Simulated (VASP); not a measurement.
AsSe: single point with PBEsol

The system is AsSe.

```
Se As
1.0
     1.94879   -1.12513    3.44286
     0.00000    2.25027    3.44286
    -1.94879   -1.12513    3.44286
Se As
1 1
Direct
  0.23200 0.23200 0.23200
  0.76800 0.76800 0.76800
```

The cell was generated, and may not be a known phase.

| Quantity | Value |
| --- | --- |
| Program | VASP 6.6.1 |
| Task | single point |
| Functional | PBEsol |
| Potentials or basis | VASP PAW PBE potentials, release 64 (Se, As) |
| Cutoff | 400 eV |
| k mesh | 8 × 8 × 8 |
| Occupations | fermi-dirac, width 0.0816 eV |
| Spin | no spin polarisation |
| Dipole correction | no |
| Further INCAR settings | ALGO = Normal; EDIFF = 1e-06; NBANDS = 12 |

```
Pressure               : -0.9 GPa
Largest force          : 0.768 eV/Å
Band gap on the k mesh : zero (an odd number of electrons rules out a gap without spin polarisation)
```

Forces in eV/Å, atoms in the order of the input:
```
Se   0.000  0.000  0.768
As   0.000  0.000 -0.768
```

Stress tensor (GPa, compression positive):
```
 0.04  0.00  0.00
 0.00  0.04  0.00
 0.00  0.00 -2.86
```

Levels at points of the mesh, in eV from the Fermi level:
| k point | band 2 | band 3 | band 4 | band 5 | band 6 | band 7 | band 8 | band 9 |
| --- | --- | --- | --- | --- | --- | --- | --- | --- |
| (0.00, 0.00, 0.00) | -8.04 | -3.29 | -3.11 | -3.11 | 1.28 | 1.95 | 1.95 | 6.04 |
| (0.50, 0.00, 0.00) | -11.62 | -3.40 | -3.33 | -1.70 | -1.21 | -0.54 | -0.01 | 8.37 |
| (0.50, 0.50, 0.00) | -10.44 | -6.71 | -4.88 | -4.85 | 1.39 | 3.77 | 4.93 | 5.21 |
| (0.50, 0.50, 0.50) | -11.16 | -2.80 | -2.80 | -2.04 | -0.37 | -0.37 | -0.08 | 7.67 |

It took 12 s on 1 thread of Intel Xeon 8481C (shared host), peak memory 0.17 GiB.

Caveat: the PAW data sets were made with another functional, which shifts forces and pressure a little; an odd number of electrons without spin polarisation forces a metal; a magnetic or distorted state may lie lower.
